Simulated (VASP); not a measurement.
# HfIn2Se5 (F-43m) in VASP: single point with PBE

Aim: the single point of HfIn2Se5 with PBE.

All numbers are computed with VASP 6.6.1; they aren't measurements. Logs are shortened: lines on timing, memory, paths and dates and some standing lists are left out, and cuts for length are marked.

## 1. The cell of the first run

Symmetry: F-43m, No. 216, cubic system. Conventional cell: a = 11.534 Å, b = 11.534 Å, c = 11.534 Å, α = 90.00°, β = 90.00°, γ = 90.00°. Hf (site symmetry -43m) has 4 Se at 2.46 Å within 3.3 Å. Within 3.3 Å of In (site symmetry -43m) lie 4 Se at 2.53 Å. Se (site symmetry 3m) has 1 Hf at 2.46 Å and 1 In at 2.53 Å within 3.3 Å.

The cell was generated, and may not be a known phase.

## 2. Single point, PBE

Contents of INCAR:

```
SYSTEM = HfIn2Se5
  ALGO = Normal
  EDIFF = 1E-6
  ENCUT = 500
  GGA = PE
  GGA_COMPAT = .FALSE.
  ISIF = 2
  ISMEAR = 0
  LASPH = .TRUE.
  LCHARG = .FALSE.
  LREAL = .FALSE.
  LWAVE = .FALSE.
  NBANDS = 43
  NELM = 120
  PREC = Accurate
  SIGMA = 0.15
```

Contents of KPOINTS:

```
k-points
0
G
  2 2 2
  0 0 0
```

Contents of POSCAR:

```
HfIn2Se5
1.0
    0.0000000000      5.7667819623      5.7667819623
    5.7667819623      0.0000000000      5.7667819623
    5.7667819623      5.7667819623      0.0000000000
Hf In Se
1 2 5
Direct
    0.2500000000      0.2500000000      0.2500000000
    0.0000000000      0.0000000000      0.0000000000
    0.7500000000      0.7500000000      0.7500000000
    0.1267244512      0.1267244512      0.1267244512
    0.1267244512      0.1267244512      0.6198266463
    0.1267244512      0.6198266463      0.1267244512
    0.6198266463      0.1267244512      0.1267244512
    0.5000000000      0.5000000000      0.5000000000
```

Potentials or basis: VASP PAW PBE potentials, release 64 (Hf_pv, In_d, Se).

Run with:

```bash
$ cat potpaw_PBE.64/Hf_pv/POTCAR potpaw_PBE.64/In_d/POTCAR potpaw_PBE.64/Se/POTCAR > POTCAR
$ mpirun -np 1 vasp_std > vasp.out
```

OUTCAR:

```text
SYSTEM = HfIn2Se5
   EDIFF = 1E-6
   ENCUT = 500
   GGA = PE
   ISIF = 2
   ISMEAR = 0
   LASPH = .TRUE.
   LREAL = .FALSE.
   NELM = 120
   PREC = Accurate

 ion  position               nearest neighbor table
   1  0.250  0.250  0.250-   5 2.46   6 2.46   7 2.46   4 2.46
   2  0.000  0.000  0.000-   4 2.53   5 2.53   6 2.53   7 2.53
   3  0.750  0.750  0.750-
   4  0.127  0.127  0.127-   1 2.46   2 2.53
   5  0.127  0.127  0.620-   1 2.46   2 2.53
   6  0.127  0.620  0.127-   1 2.46   2 2.53
   7  0.620  0.127  0.127-   1 2.46   2 2.53
   8  0.500  0.500  0.500-

  LATTYP: Found a face centered cubic cell.
 ALAT       =    11.5335639246

  Lattice vectors:

 A1 = (   0.0000000000,   5.7667819623,   5.7667819623)
 A2 = (   5.7667819623,   0.0000000000,   5.7667819623)
 A3 = (   5.7667819623,   5.7667819623,   0.0000000000)

Analysis of symmetry for initial positions (statically):
=====================================================================
 Subroutine PRICEL returns:
 Original cell was already a primitive cell.

 Routine SETGRP: Setting up the symmetry group for a
 face centered cubic supercell.

 Subroutine GETGRP returns: Found 24 space group operations
 (whereof 24 operations were pure point group operations)
 out of a pool of 48 trial point group operations.

The static configuration has the point symmetry T_d .

Analysis of symmetry for dynamics (positions and initial velocities):
=====================================================================
 Subroutine PRICEL returns:
 Original cell was already a primitive cell.

 Routine SETGRP: Setting up the symmetry group for a
 face centered cubic supercell.

 Subroutine GETGRP returns: Found 24 space group operations
 (whereof 24 operations were pure point group operations)
 out of a pool of 48 trial point group operations.

The dynamic configuration has the point symmetry T_d .

 Subroutine INISYM returns: Found 24 space group operations
 (whereof 24 operations are pure point group operations),
 and found     1 'primitive' translations

----------------------------------------------------------------------------------------

                                     Primitive cell

  volume of cell :     383.5576

  direct lattice vectors                    reciprocal lattice vectors
     0.000000000  5.766781962  5.766781962    -0.086703469  0.086703469  0.086703469
     5.766781962  0.000000000  5.766781962     0.086703469 -0.086703469  0.086703469
     5.766781962  5.766781962  0.000000000     0.086703469  0.086703469 -0.086703469

  length of vectors
     8.155461262  8.155461262  8.155461262     0.150174813  0.150174813  0.150174813

  position of ions in fractional coordinates (direct lattice)
     0.250000000  0.250000000  0.250000000
     0.000000000  0.000000000  0.000000000
     0.750000000  0.750000000  0.750000000
     0.126724451  0.126724451  0.126724451
     0.126724451  0.126724451  0.619826646
     0.126724451  0.619826646  0.126724451
     0.619826646  0.126724451  0.126724451
     0.500000000  0.500000000  0.500000000

  ion indices of the primitive-cell ions
   primitive index   ion index
                 1           1
                 2           2
                 3           3
                 4           4
                 5           5
                 6           6
                 7           7
                 8           8

----------------------------------------------------------------------------------------

 KPOINTS: k-points

Automatic generation of k-mesh.
 Grid dimensions read from file:
 generate k-points for:    2    2    2

 Generating k-lattice:

  Cartesian coordinates                     Fractional coordinates (reciprocal lattice)
    -0.043351734  0.043351734  0.043351734     0.500000000  0.000000000  0.000000000
     0.043351734 -0.043351734  0.043351734     0.000000000  0.500000000  0.000000000
     0.043351734  0.043351734 -0.043351734     0.000000000  0.000000000  0.500000000

  Length of vectors
     0.075087407  0.075087407  0.075087407

  Shift w.r.t. Gamma in fractional coordinates (k-lattice)
     0.000000000  0.000000000  0.000000000

 Subroutine IBZKPT returns following result:
 ===========================================

 Found      3 irreducible k-points:

 Following reciprocal coordinates:
            Coordinates               Weight
  0.000000  0.000000  0.000000      1.000000
  0.500000  0.000000  0.000000      4.000000
  0.500000  0.500000  0.000000      3.000000
   k-points           NKPTS =      3   k-points in BZ     NKDIM =      3   number of bands    NBANDS=     43
   number of dos      NEDOS =    301   number of ions     NIONS =      8
   total plane-waves  NPLWV = 216000
   dimension x,y,z NGX =    60 NGY =   60 NGZ =   60
   dimension x,y,z NGXF=   120 NGYF=  120 NGZF=  120
   ions per type =               1   2   5
   NGX,Y,Z   is equivalent  to a cutoff of  12.23, 12.23, 12.23 a.u.
   NGXF,Y,Z  is equivalent  to a cutoff of  24.46, 24.46, 24.46 a.u.
 SYSTEM =  HfIn2Se5
   PREC   = accura    normal or accurate (medium, high low for compatibility)
   ISTART =      0    job   : 0-new  1-cont  2-samecut
   ICHARG =      2    charge: 1-file 2-atom 10-const
   ISPIN  =      1    spin polarized calculation?
   LNONCOLLINEAR =      F non collinear calculations
   LSORBIT =      F    spin-orbit coupling
   LASPH  =      T    aspherical Exc in radial PAW
   ENCUT  =  500.0 eV  36.75 Ry    6.06 a.u.  14.87 14.87 14.87*2*pi/ulx,y,z
   NELM   =    120;   NELMIN=  2; NELMDL= -5     # of ELM steps
   EDIFF  = 0.1E-05   stopping-criterion for ELM
   LREAL  =      F    real-space projection
   EDIFFG = 0.1E-04   stopping-criterion for IOM
   NSW    =      0    number of steps for IOM
   IBRION =     -1    ionic relax: 0-MD 1-quasi-New 2-CG
   NFREE  =      0    steps in history (QN), initial steepest desc. (CG)
   ISIF   =      2    stress and relaxation
   ISYM   =      2    0-nonsym 1-usesym 2-fastsym
   POTIM  = 0.5000    time-step for ionic-motion
   TEBEG  =    0.0;   TEEND  =   0.0 temperature during run
   PSTRESS=    0.0 pullay stress
   NELECT =      66.0000    total number of electrons
   NUPDOWN=      -1.0000    fix difference up-down
   EMIN   =  10.00;   EMAX   =-10.00  energy-range for DOS
   EFERMI =   0.00;   METHOD = LEGACY
   ISMEAR =     0;   SIGMA  =   0.15  broadening in eV -4-tet -1-fermi 0-gaus
   EFERMI_NEDOS =   21; number of points for ismear=-14 and -15
   IALGO  =     38    algorithm
   IMIX   =      4    mixing-type and parameters
     AMIX     =   0.40;   BMIX     =  1.00
     AMIX_MAG =   1.60;   BMIX_MAG =  1.00
  volume/ion in A,a.u.               =      47.94       323.55
  Fermi-wavevector in a.u.,A,eV,Ry     =   0.910568  1.720725 11.281066  0.829135
  Thomas-Fermi vector in A             =   2.034746
   LORBIT       =      0    0 simple, 1 ext, 2 COOP (PROOUT), +10 PAW based schemes
   GGA     = PE    functional components
   LHFCALC =     F    Hartree Fock is set to
   AEXX    =    0.0000 exact exchange contribution
   IVDW    =     0    specifies the selected vdW correction
   LEPSILON=     F    determine dielectric tensor
   LRPA    =     F    only Hartree local field effects (RPA)
 non-spin polarized calculation
 Gauss-broadening in eV      SIGMA  =   0.15
  energy-cutoff  :      500.00
  volume of cell :      383.56
 maximum number of plane-waves:      9762
 NGX is ok and might be reduce to    60

 number of electron      66.0000014 magnetization

 Free energy of the ion-electron system (eV)
  ---------------------------------------------------
  ext. energy  EPLUGINS =         0.00000000
  ---------------------------------------------------
  free energy    TOTEN  =       -31.94561268 eV

  energy without entropy =      -31.71139372  energy(sigma->0) =      -31.82850320

 E-fermi :  -0.5162     XC(G=0):  -6.6574

 val. band max:       -0.5315260569   @ k =   0.5000   0.5000   0.0000
 cond. band min:       0.7456494191   @ k =   0.0000   0.0000   0.0000
 fundamental gap:      1.2771754760
 Fermi energy:        -0.5161959507

 k-point     1 :       0.0000    0.0000    0.0000
  band No.  band energies     occupation
      1     -31.3094      2.00000
      2     -31.3094      2.00000
      3     -31.3094      2.00000
      4     -15.8582      2.00000
      5     -15.8582      2.00000
      6     -15.8582      2.00000
[... 35 lines left out ...]
     42       3.3948      0.00000
     43       3.3948      0.00000

 k-point     2 :       0.5000    0.0000    0.0000
  band No.  band energies     occupation
      1     -31.3094      2.00000
      2     -31.3094      2.00000
      3     -31.3094      2.00000
      4     -15.8582      2.00000
      5     -15.8582      2.00000
      6     -15.8582      2.00000
[... 35 lines left out ...]
     42       3.3247      0.00000
     43       3.3247      0.00000

 k-point     3 :       0.5000    0.5000    0.0000
  band No.  band energies     occupation
      1     -31.3094      2.00000
      2     -31.3094      2.00000
      3     -31.3094      2.00000
      4     -15.8582      2.00000
      5     -15.8582      2.00000
      6     -15.8582      2.00000
[... 35 lines left out ...]
     42       2.9600      0.00000
     43       4.1258      0.00000

------------------------ aborting loop because EDIFF is reached ----------------------------------------

  FORCE on cell =-STRESS in cart. coord.  units (eV):
  Direction    XX          YY          ZZ          XY          YZ          ZX
  --------------------------------------------------------------------------------------
  -------------------------------------------------------------------------------------
  Total       -0.1254412     -0.1254412     -0.1254412      0.0000000     -0.0000000      0.0000000
  in kB       -0.5239868     -0.5239868     -0.5239868      0.0000000     -0.0000000      0.0000000
  external PRESSURE =      -0.5239868 kB  Pullay stress =       0.0000000 kB

 VOLUME and BASIS-vectors are now :
 -----------------------------------------------------------------------------
  energy-cutoff  :      500.00
  volume of cell :      383.56
      direct lattice vectors                 reciprocal lattice vectors
     0.000000000  5.766781962  5.766781962    -0.086703469  0.086703469  0.086703469
     5.766781962  0.000000000  5.766781962     0.086703469 -0.086703469  0.086703469
     5.766781962  5.766781962  0.000000000     0.086703469  0.086703469 -0.086703469

 POSITION                                       TOTAL-FORCE (eV/Angst)
 -----------------------------------------------------------------------------------
      2.88339      2.88339      2.88339         0.000000     -0.000000     -0.000000
      0.00000      0.00000      0.00000        -0.000000     -0.000000     -0.000000
      8.65017      8.65017      8.65017        -0.000000     -0.000000     -0.000000
      1.46158      1.46158      1.46158         0.035077      0.035077      0.035077
      4.30520      4.30520      1.46158        -0.035077     -0.035077      0.035077
      4.30520      1.46158      4.30520        -0.035077      0.035077     -0.035077
      1.46158      4.30520      4.30520         0.035077     -0.035077     -0.035077
      5.76678      5.76678      5.76678         0.000000     -0.000000     -0.000000
 -----------------------------------------------------------------------------------
    total drift:                                0.000001      0.000001      0.000001

  FREE ENERGIE OF THE ION-ELECTRON SYSTEM (eV)
  ---------------------------------------------------
  free  energy   TOTEN  =       -31.9456126828 eV

  energy  without entropy=      -31.7113937167  energy(sigma->0) =      -31.82850320
```

Wall time 2 min (1 thread of Intel Xeon (Emerald Rapids), shared host); peak memory 0.49 GiB.

Results:

```yaml
Free_energy: -31.9456 eV
Pressure: -0.1 GPa
Largest_force: 0.061 eV/Å
Band_gap_on_the_k_mesh: zero (bands 33 and 34 overlap by 0.10 eV)
```

Forces in eV/Å, atoms in the order of the input:
```
Hf   0.000  0.000  0.000
In   0.000  0.000  0.000
In   0.000  0.000  0.000
Se   0.035  0.035  0.035
Se  -0.035 -0.035  0.035
Se  -0.035  0.035 -0.035
Se   0.035 -0.035 -0.035
Se   0.000  0.000  0.000
```

Caveat: the k points lie up to 0.47 Å⁻¹ apart; spin-orbit coupling is left out, which moves the levels of the heavy elements.

The gap in the log of VASP goes by the Fermi energy; the results here count the filled bands.